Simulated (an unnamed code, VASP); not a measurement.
BRu4: VASP beside the unnamed code

The input INCAR:

```
SYSTEM = BRu4
ALGO     = Normal         ! electronic algorithm
EDIFF    = 1E-6           ! SCF threshold, eV
ENCUT    = 500            ! plane-wave cutoff, eV
GGA      = PE             ! functional
GGA_COMPAT= .FALSE.      
ISIF     = 2              ! what is computed and relaxed
ISMEAR   = 0              ! smearing method
LASPH    = .TRUE.         ! aspherical terms in the spheres
LCHARG   = .TRUE.         ! write CHGCAR
LELF     = .TRUE.         ! ELF
LREAL    = .FALSE.        ! projectors in reciprocal space
LVHAR    = .TRUE.       
LWAVE    = .FALSE.        ! write WAVECAR
NBANDS   = 70             ! bands
NELM     = 120            ! most SCF steps
PREC     = Accurate       ! precision mode
SIGMA    = 0.2            ! smearing width, eV
```

File KPOINTS:

```
k-points
0
G
  12 12 2
  0 0 0
```

Contents of POSCAR:

```
BRu4
1.0
    2.7733058819      0.0000000000      0.0000000000
   -1.3866529409      2.4017533462      0.0000000000
    0.0000000000      0.0000000000     18.5849320344
B Ru
2 8
Direct
    0.6666666667      0.3333333333      0.2500000000
    0.3333333333      0.6666666667      0.7500000000
    0.3333333333      0.6666666667      0.1726587786
    0.3333333333      0.6666666667      0.3273412214
    0.6666666667      0.3333333333      0.0574739685
    0.3333333333      0.6666666667      0.9425260315
    0.6666666667      0.3333333333      0.8273412214
    0.6666666667      0.3333333333      0.6726587786
    0.3333333333      0.6666666667      0.5574739685
    0.6666666667      0.3333333333      0.4425260315
```

Input for the unnamed code:

```yaml
crystal:
  lattice:
    - [2.7733058819, 0.0, 0.0]
    - [-1.3866529409, 2.4017533462, 0.0]
    - [0.0, 0.0, 18.5849320344]
  atoms:
    - { symbol: B, position: [0.6666666667, 0.3333333333, 0.25] }
    - { symbol: B, position: [0.3333333333, 0.6666666667, 0.75] }
    - { symbol: Ru, position: [0.3333333333, 0.6666666667, 0.1726587786] }
    - { symbol: Ru, position: [0.3333333333, 0.6666666667, 0.3273412214] }
    - { symbol: Ru, position: [0.6666666667, 0.3333333333, 0.0574739685] }
    - { symbol: Ru, position: [0.3333333333, 0.6666666667, 0.9425260315] }
    - { symbol: Ru, position: [0.6666666667, 0.3333333333, 0.8273412214] }
    - { symbol: Ru, position: [0.6666666667, 0.3333333333, 0.6726587786] }
    - { symbol: Ru, position: [0.3333333333, 0.6666666667, 0.5574739685] }
    - { symbol: Ru, position: [0.6666666667, 0.3333333333, 0.4425260315] }
basis:
  ecutwfc: 420
kpoints:
  mp_grid: { grid: [12, 12, 2] }
hamiltonian:
  xc: pbe
scf:
  occupations: { method: gaussian, width: 0.2 }
  lower_state_search: "off"
output:
  forces: true
  stress: true
  eigenvalues: true
```

Alike in both runs: task single point; functional PBE; k mesh 12 × 12 × 2; occupations gaussian, width 0.2 eV; no spin polarisation.

|  | VASP | unnamed code |
| --- | --- | --- |
| version | VASP 6.6.1 | unnamed code |
| potentials or method | VASP PAW PBE potentials, release 64 (B, Ru_pv) | scalar-relativistic, plane waves, PAW |
| plane-wave cutoff (eV) | 500 | 420 |
| valence electrons in the cell | 118 | 134 |

VASP gave:

| Item | Value |
| --- | --- |
| gap on the k mesh at the Fermi level (eV) | none |
| pressure (GPa) | 0.1 |
| traceless stress, the component that is largest in VASP (GPa) | -0.16 |
| rms of the force components (eV/Å) | 0.016 |

Question: Which values does the unnamed code return?

Answer: gap on the k mesh at the Fermi level (eV): none; pressure (GPa): 0.1; traceless stress, the component that is largest in VASP (GPa): -0.16; rms of the force components (eV/Å): 0.017.

Atom by atom the forces differ by 0.006 eV/Å (rms over components). A gap of «none» marks a metal or a gap that the smearing closes. VASP's potentials hold 118 valence electrons a cell and the unnamed code's 134, so a difference there can come from the potentials and not from the codes.

Cost of the runs:

|  | VASP | unnamed code |
| --- | --- | --- |
| wall time | not given | 9.6 s |
| run on | 1 core | 1 thread |
| processor | virtual AMD Turin | Intel Xeon 6975P-C (Granite Rapids) |
| launch command | `mpirun -np 1 vasp_std > vasp.out` | `dft run input.yaml --threads 1 --pin off --max-ram 2560MiB --backend cpu --events-out ev --progress --plain --runs-dir out` |

Each time is that of a single run on a host shared with other jobs, which can slow it. A run may also have computed things that aren't shown. The unnamed code was a development build.
